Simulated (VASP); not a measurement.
# AcTe: single point with PBE

The system is AcTe.

```
Ac Te
1.0
     9.11049    0.00000    0.00000
    -4.55525    7.88992    0.00000
     0.00000    0.00000    8.51991
Ac Te
8 8
Direct
  0.00000 0.00000 0.00000
  0.00000 0.00000 0.50000
  0.00000 0.50000 0.00000
  0.00000 0.50000 0.50000
  0.50000 0.00000 0.00000
  0.50000 0.00000 0.50000
  0.50000 0.50000 0.00000
  0.50000 0.50000 0.50000
  0.16667 0.33333 0.25000
  0.33333 0.16667 0.75000
  0.16667 0.83333 0.25000
  0.33333 0.66667 0.75000
  0.66667 0.33333 0.25000
  0.83333 0.16667 0.75000
  0.66667 0.83333 0.25000
  0.83333 0.66667 0.75000
```

| Quantity | Value |
| --- | --- |
| Program | VASP 6.6.1 |
| Task | single point |
| Functional | PBE |
| Potentials or basis | VASP PAW PBE potentials, release 64 (Ac, Te) |
| Cutoff | 520 eV |
| k mesh | 3 × 3 × 3 |
| Occupations | gaussian, width 0.05 eV |
| Spin | no spin polarisation |

```json
{"Pressure": "0.0 GPa", "Band gap on the k mesh": "zero (bands 68 and 69 overlap by 0.63 eV)"}
```

Levels at points of the mesh, in eV from the Fermi level:
| k point | band 65 | band 66 | band 67 | band 68 | band 69 | band 70 | band 71 | band 72 |
| --- | --- | --- | --- | --- | --- | --- | --- | --- |
| (0.00, 0.00, 0.00) | -1.25 | -1.10 | -1.10 | -1.10 | 0.01 | 0.01 | 0.01 | 0.55 |

It took 8.9 min on 1 thread of Intel(R) Xeon(R) 6975P-C (Granite Rapids), on a shared host, peak memory 0.73 GiB.

Caveat: spin-orbit coupling is left out, which moves the levels of the heavy elements.
